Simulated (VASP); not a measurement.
# Ag (R-3m) in VASP: further runs, part 3 of 3

VASP 6.6.1. The steps go on from the part before.

### 5 Relaxation of cell and atoms, PBEsol, target pressure 10 GPa, at which the enthalpy is minimised

File INCAR:

```
SYSTEM = Ag
PREC = Accurate
ENCUT = 600
EDIFF = 1E-6
ISMEAR = -1
SIGMA = 0.05
LREAL = .FALSE.
LASPH = .TRUE.
NELM = 100
ALGO = Fast
ISIF = 3
LWAVE = .FALSE.
LCHARG = .FALSE.
GGA = PS
IBRION = 2
NSW = 60
EDIFFG = -0.01
PSTRESS = 100.0
```

File KPOINTS:

```
regular mesh
0
G
  10 10 10
  0 0 0
```

File POSCAR:

```
Ag
1.0
    1.4730471633      0.8504641763      7.2046500000
   -1.4730471633      0.8504641763      7.2046500000
    0.0000000000     -1.7009283525      7.2046500000
Ag
3
Direct
    0.2222810000      0.2222810000      0.2222810000
    0.7777190000      0.7777190000      0.7777190000
    0.0000000000      0.0000000000      0.0000000000
```

Potentials or basis: VASP PAW PBE potentials, release 64 (Ag).

On the command line:

```sh
cat potpaw_PBE.64/Ag/POTCAR > POTCAR
mpirun -np 1 vasp_std > vasp.out
```

OUTCAR:

```text
SYSTEM = Ag
   PREC = Accurate
   ENCUT = 600
   EDIFF = 1E-6
   ISMEAR = -1
   LREAL = .FALSE.
   LASPH = .TRUE.
   NELM = 100
   ISIF = 3
   GGA = PS
   IBRION = 2
   NSW = 60
   EDIFFG = -0.01
   PSTRESS = 100.0

 ion  position               nearest neighbor table
   1  0.222  0.222  0.222-   3 2.94   3 2.94   3 2.94   2 2.94   2 2.94   2 2.94
   2  0.778  0.778  0.778-   3 2.94   3 2.94   3 2.94   1 2.94   1 2.94   1 2.94
   3  0.000  0.000  0.000-   2 2.94   1 2.94   2 2.94   2 2.94   1 2.94   1 2.94

  LATTYP: Found a trigonal (rhomboedric) cell.
 ALAT       =     7.4027115899
 COS(alpha) =     0.9208079399

  Lattice vectors:

 A1 = (   1.4730471633,   0.8504641763,   7.2046500000)
 A2 = (  -1.4730471633,   0.8504641763,   7.2046500000)
 A3 = (   0.0000000000,  -1.7009283525,   7.2046500000)

Analysis of symmetry for initial positions (statically):
=====================================================================
 Subroutine PRICEL returns:
 Original cell was already a primitive cell.

 Routine SETGRP: Setting up the symmetry group for a
 trigonal (rhombohedral) supercell.

 Subroutine GETGRP returns: Found 12 space group operations
 (whereof 12 operations were pure point group operations)
 out of a pool of 12 trial point group operations.

The static configuration has the point symmetry D_3d.

Analysis of symmetry for dynamics (positions and initial velocities):
=====================================================================
 Subroutine PRICEL returns:
 Original cell was already a primitive cell.

 Routine SETGRP: Setting up the symmetry group for a
 trigonal (rhombohedral) supercell.

 Subroutine GETGRP returns: Found 12 space group operations
 (whereof 12 operations were pure point group operations)
 out of a pool of 12 trial point group operations.

The dynamic configuration has the point symmetry D_3d.

 Subroutine INISYM returns: Found 12 space group operations
 (whereof 12 operations are pure point group operations),
 and found     1 'primitive' translations

[... 117 lines left out ...]
  volume/ion in A,a.u.               =      18.05       121.82
  Fermi-wavevector in a.u.,A,eV,Ry     =   1.387929  2.622805 26.209536  1.926347
  Thomas-Fermi vector in A             =   2.512103
   LORBIT       =      0    0 simple, 1 ext, 2 COOP (PROOUT), +10 PAW based schemes
   GGA     = PS    functional components
   LHFCALC =     F    Hartree Fock is set to
   AEXX    =    0.0000 exact exchange contribution
   IVDW    =     0    specifies the selected vdW correction
   LEPSILON=     F    determine dielectric tensor
   LRPA    =     F    only Hartree local field effects (RPA)
 conjugate gradient relaxation of ions
 non-spin polarized calculation
 RMM-DIIS sequential band-by-band and
  energy-cutoff  :      600.00
  volume of cell :       54.15
 maximum number of plane-waves:      1826
   NGX = 29   NGY = 29   NGZ = 29

--------------------------------------- Ionic step        1  -------------------------------------------

 number of electron      32.9999996 magnetization

 Free energy of the ion-electron system (eV)
  ---------------------------------------------------
  ext. energy  EPLUGINS =         0.00000000
  ---------------------------------------------------
  free energy    TOTEN  =        -9.79313580 eV

  energy without entropy =       -9.78487673  energy(sigma->0) =       -9.78900627

------------------------ aborting loop because EDIFF is reached ----------------------------------------

  FORCE on cell =-STRESS in cart. coord.  units (eV):
  Direction    XX          YY          ZZ          XY          YZ          ZX
  --------------------------------------------------------------------------------------
  -------------------------------------------------------------------------------------
  Total       -2.4034689     -2.4034689     -2.5846628      0.0000000     -0.0000000      0.0000000
  in kB      -71.1069874    -71.1069874    -76.4676366      0.0000000     -0.0000000      0.0000000
  external PRESSURE =    -172.8938705 kB  Pullay stress =     100.0000000 kB
[... 26 lines left out ...]
--------------------------------------- Ionic step        2  -------------------------------------------

 number of electron      32.9999998 magnetization

 E-fermi :  12.0376     XC(G=0): -13.8965

 val. band max:       12.0306632406   @ k =  -0.4000   0.4000   0.1000
 cond. band min:      12.0695831648   @ k =   0.4000  -0.0000  -0.0000
 fundamental gap:      0.0389199242
 Fermi energy:        12.0375993349

 k-point     1 :       0.0000    0.0000    0.0000
  band No.  band energies     occupation
      1       2.2604      2.00000
      2       4.0481      2.00000
      3       4.0561      2.00000
      4       6.1767      2.00000
      5       6.1767      2.00000
      6       6.2365      2.00000
[... 776 lines left out ...]
--------------------------------------- Ionic step        8  -------------------------------------------

 number of electron      32.9999997 magnetization

 Free energy of the ion-electron system (eV)
  ---------------------------------------------------
  ext. energy  EPLUGINS =         0.00000000
  ---------------------------------------------------
  free energy    TOTEN  =        -9.79799457 eV

  energy without entropy =       -9.78867464  energy(sigma->0) =       -9.79333460

 E-fermi :   9.4992     XC(G=0): -12.9681

 val. band max:        9.4989843575   @ k =   0.3000   0.1000   0.1000
 cond. band min:       9.5206089095   @ k =  -0.1000   0.2000   0.1000
 fundamental gap:      0.0216245520
 Fermi energy:         9.4991748025

 k-point     1 :       0.0000    0.0000    0.0000
  band No.  band energies     occupation
      1       1.0387      2.00000
      2       2.7055      2.00000
      3       2.7211      2.00000
      4       4.4153      2.00000
      5       4.4153      2.00000
      6       4.4826      2.00000
[... 577 lines left out ...]
  energy  without entropy=       -9.7886746383  energy(sigma->0) =       -9.79333460

  enthalpy is  TOTEN    =        -6.8856128606 eV   P V=        2.9123817064

 reached required accuracy - stopping structural energy minimisation
```

Run time: 60 min. Hardware: 1 thread of Intel Xeon Platinum 8259CL at 2.50GHz (Skylake/Cascade Lake), shared host; peak memory 0.6 GiB.

What came out:

- Free energy: -9.7980 eV
- Relaxed volume: 15.55 Å³/atom
- Relaxed cell: a = 7.016 Å, b = 7.016 Å, c = 7.016 Å, α = 23.10°, β = 23.10°, γ = 23.10°
- Space group after relaxing (to 0.1 Å): R-3m (No. 166)
- Energy change on relaxing (the run minimises the enthalpy): -1.6 meV/atom
- Ionic steps: 8
- Pressure after relaxing: 10.0 GPa
- Band gap on the k mesh: zero (an odd number of electrons rules out a gap without spin polarisation)

Step by step:
```tsv
step	energy change (eV)	largest force (eV/Å)	pressure (GPa)	volume (Å³)
1	0.0000	0.0020	-7.29	54.15
2	1.0225	0.0392	46.85	40.28
3	-0.0161	0.0124	9.40	46.85
4	-0.0078	0.0128	9.76	46.71
5	0.0011	0.0135	10.27	46.57
6	-0.0092	0.0048	9.73	46.73
7	-0.0078	0.0077	9.78	46.71
8	-0.0049	0.0006	9.98	46.66
```

Final structure:
```
Ag
1.0
     1.40481    0.81107    6.82546
    -1.40481    0.81107    6.82546
     0.00000   -1.62214    6.82546
Ag
3
Direct
  0.22234 0.22234 0.22234
  0.77766 0.77766 0.77766
  0.00000 0.00000 0.00000
```

Caveat: the cell is relaxed towards a set pressure, so the run minimises the enthalpy, not the energy; the PAW data sets were made with another functional, which shifts forces and pressure a little.

### 6 Single point, r2SCAN

This run uses another cell than the first one, of 19.13 Å³/atom.

File POSCAR:

```
Ag
1.0
    1.5019377757      0.8671441792      7.3459535211
   -1.5019377757      0.8671441792      7.3459535211
    0.0000000000     -1.7342883582      7.3459535211
Ag
3
Direct
    0.2222810000      0.2222810000      0.2222810000
    0.7777190000      0.7777190000      0.7777190000
    0.0000000000      0.0000000000      0.0000000000
```

File INCAR.step1:

```
  ALGO = Normal
  EDIFF = 1E-4
  ENCUT = 520
  GGA = PE
  ISMEAR = -1
  LASPH = True
  LCHARG = False
  LREAL = False
  LWAVE = True
  NBANDS = 24
  NELM = 80
  PREC = Accurate
  SIGMA = 0.05
```

File INCAR.step2:

```
  ALGO = Normal
  EDIFF = 1E-7
  ENCUT = 520
  ISIF = 2
  ISMEAR = -1
  ISTART = 1
  LASPH = True
  LCHARG = True
  LELF = True
  LMIXTAU = True
  LREAL = False
  LVHAR = True
  LWAVE = False
  METAGGA = R2SCAN
  NBANDS = 24
  NELM = 80
  PREC = Accurate
  SIGMA = 0.05
```

File KPOINTS:

```
k-points
0
Gamma
  10 10 10
```

Potentials or basis: VASP PAW PBE potentials, release 64 (Ag).

On the command line:

```sh
cat potpaw_PBE.64/Ag/POTCAR > POTCAR
cp INCAR.step1 INCAR
mpirun -np 1 vasp_std > vasp.out
cp INCAR.step2 INCAR
mpirun -np 1 vasp_std > vasp.out
```

OUTCAR:

```text
EDIFF = 1E-7
   ENCUT = 520
   ISIF = 2
   ISMEAR = -1
   ISTART = 1
   LASPH = True
   LREAL = False
   METAGGA = R2SCAN
   NELM = 80
   PREC = Accurate

 ion  position               nearest neighbor table
   1  0.222  0.222  0.222-   3 3.00   3 3.00   3 3.00   2 3.00   2 3.00   2 3.00
   2  0.778  0.778  0.778-   3 3.00   3 3.00   3 3.00   1 3.00   1 3.00   1 3.00
   3  0.000  0.000  0.000-   2 3.00   2 3.00   1 3.00   1 3.00   2 3.00   1 3.00

  LATTYP: Found a trigonal (rhomboedric) cell.
 ALAT       =     7.5478996578
[... 841 lines left out ...]

  FORCE on cell =-STRESS in cart. coord.  units (eV):
  Direction    XX          YY          ZZ          XY          YZ          ZX
  --------------------------------------------------------------------------------------
  -------------------------------------------------------------------------------------
  Total       -2.6220742     -2.6220742     -2.8395400      0.0000000     -0.0000000      0.0000000
  in kB      -73.1834491    -73.1834491    -79.2530334      0.0000000     -0.0000000      0.0000000
  external PRESSURE =     -75.2066439 kB  Pullay stress =       0.0000000 kB

 VOLUME and BASIS-vectors are now :
 -----------------------------------------------------------------------------
  energy-cutoff  :      520.00
  volume of cell :       57.40
      direct lattice vectors                 reciprocal lattice vectors
     1.501937776  0.867144179  7.345953521     0.332903272  0.192201794  0.045376456
    -1.501937776  0.867144179  7.345953521    -0.332903272  0.192201794  0.045376456
     0.000000000 -1.734288358  7.345953521     0.000000000 -0.384403587  0.045376456

 POSITION                                       TOTAL-FORCE (eV/Angst)
 -----------------------------------------------------------------------------------
      0.00000      0.00000      4.89860         0.000000      0.000000      0.001033
      0.00000      0.00000     17.13926         0.000000     -0.000000     -0.001033
      0.00000      0.00000      0.00000         0.000000      0.000000     -0.000000
 -----------------------------------------------------------------------------------
    total drift:                               -0.000000     -0.000000      0.000000

  FREE ENERGIE OF THE ION-ELECTRON SYSTEM (eV)
  ---------------------------------------------------
  free  energy   TOTEN  =       -63.9114061974 eV

  energy  without entropy=      -63.9047257839  energy(sigma->0) =      -63.90806599
```

It took 27 min on 1 thread of Intel Xeon Platinum 8488C (Sapphire Rapids), shared host; peak memory 0.52 GiB.

Results:

* Free energy: -63.9114 eV
* Pressure: -7.5 GPa
* Band gap on the k mesh: zero (an odd number of electrons rules out a gap without spin polarisation)

Caveat: the cell stands under tension; the PAW data sets were made with another functional, which shifts forces and pressure a little.

### 7 Overview

| task | level | cell | cutoff (eV) | gap on the mesh (eV) | pressure (GPa) |
| --- | --- | --- | --- | --- | --- |
| relaxation of cell and atoms | PBEsol | relaxed from a = 7.403 Å, angles 23.0°, 3 atoms | 600 | none | 0.0 |
| relaxation of cell and atoms | PBEsol | relaxed to 2 GPa from a = 7.403 Å, angles 23.0°, 3 atoms | 600 | none | 2.1 |
| relaxation of cell and atoms | PBEsol | relaxed to 5 GPa from a = 7.403 Å, angles 23.0°, 3 atoms | 600 | none | 5.0 |
| relaxation of cell and atoms | PBEsol | relaxed to 10 GPa from a = 7.403 Å, angles 23.0°, 3 atoms | 600 | none | 10.0 |
| single point | r2SCAN | a = 7.548 Å, angles 23.0°, 3 atoms | 520 | none | -7.5 |

Alike in all rows: potentials or basis VASP PAW PBE potentials, release 64 (Ag); no spin polarisation; k mesh 10 × 10 × 10; smearing fermi-dirac 0.05 eV.

Caveats: the PAW data sets were made with another functional, which shifts forces and pressure a little; the cell is relaxed towards a set pressure, so the run minimises the enthalpy, not the energy (at least some runs); the cell stands under tension (at least some runs).

Absolute energies hang on the potentials; compare differences alone.

The gap in the log of VASP goes by the Fermi energy; the results here count the filled bands.